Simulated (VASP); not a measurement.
Here is a VASP 6.6.1 calculation.

INCAR

```
SYSTEM = WS3
PREC     = Accurate       ! precision mode
ENCUT    = 500            ! plane-wave cutoff, eV
EDIFF    = 1E-7           ! SCF threshold, eV
ISMEAR   = 0              ! smearing method
SIGMA    = 0.15           ! smearing width, eV
LREAL    = .False.        ! projectors in reciprocal space
LASPH    = .True.         ! aspherical terms in the spheres
NELM     = 120            ! most SCF steps
ALGO     = Normal         ! electronic algorithm
ISIF     = 3              ! what is computed and relaxed
LWAVE    = .False.        ! write WAVECAR
LCHARG   = .False.        ! write CHGCAR
GGA      = PE             ! functional
IBRION   = 2              ! ionic algorithm
NSW      = 36             ! ionic steps
EDIFFG   = -0.08          ! ionic threshold
GGA_COMPAT= .False.      
NELMIN   = 4
```

KPOINTS

```
regular mesh
0
Gamma
  3 3 3
  0 0 0
```

Contents of POSCAR:

```
WS3
1.0
    3.8331666600     -2.6076391700      0.0000000000
    3.8331666600      2.6076391700      0.0000000000
   -0.0822138100      0.0000000000      4.4555334400
W S
1 3
Direct
    0.5000000000      0.5000000000      0.0000000000
    0.6640879500      0.6640879500      0.4966327900
    0.3359120500      0.3359120500      0.5033672100
    0.0000000000      0.0000000000      0.0000000000
```

Potentials or basis: VASP PAW PBE potentials, release 64 (W_sv, S).

The run is started by

```bash
$ cat potpaw_PBE.64/W_sv/POTCAR potpaw_PBE.64/S/POTCAR > POTCAR
$ mpirun -np 1 vasp_std > vasp.out
```

Question: Predict the band gap on the k mesh.

Answer: Zero (bands 16 and 17 overlap by 1.97 eV).

Question: What does it give for the space group after relaxing (to 0.1 Å)?

Answer: Cmmm (No. 65).

Question: Estimate the relaxed cell.

Answer: a = 5.029 Å, b = 5.029 Å, c = 3.428 Å, α = 90.22°, β = 90.22°, γ = 53.65°.

Forces in eV/Å, atoms in the order of the input:
```
W    0.000  0.000  0.000
S   -0.063  0.000 -0.012
S    0.063  0.000  0.012
S    0.000  0.000  0.000
```

Caveat: the k points lie up to 0.61 Å⁻¹ apart in the final cell, too coarse for converged energies and pressures of a metal; spin-orbit coupling is left out, which moves the levels of the heavy elements; the relaxation stopped at a loose force limit of 0.08 eV/Å, so its end isn't a converged minimum.

Time and hardware: the PBE cell relaxation behind this (4 atoms in its input) took 5.5 min on one MPI rank of Intel Xeon (Emerald Rapids). The host was shared with other jobs.
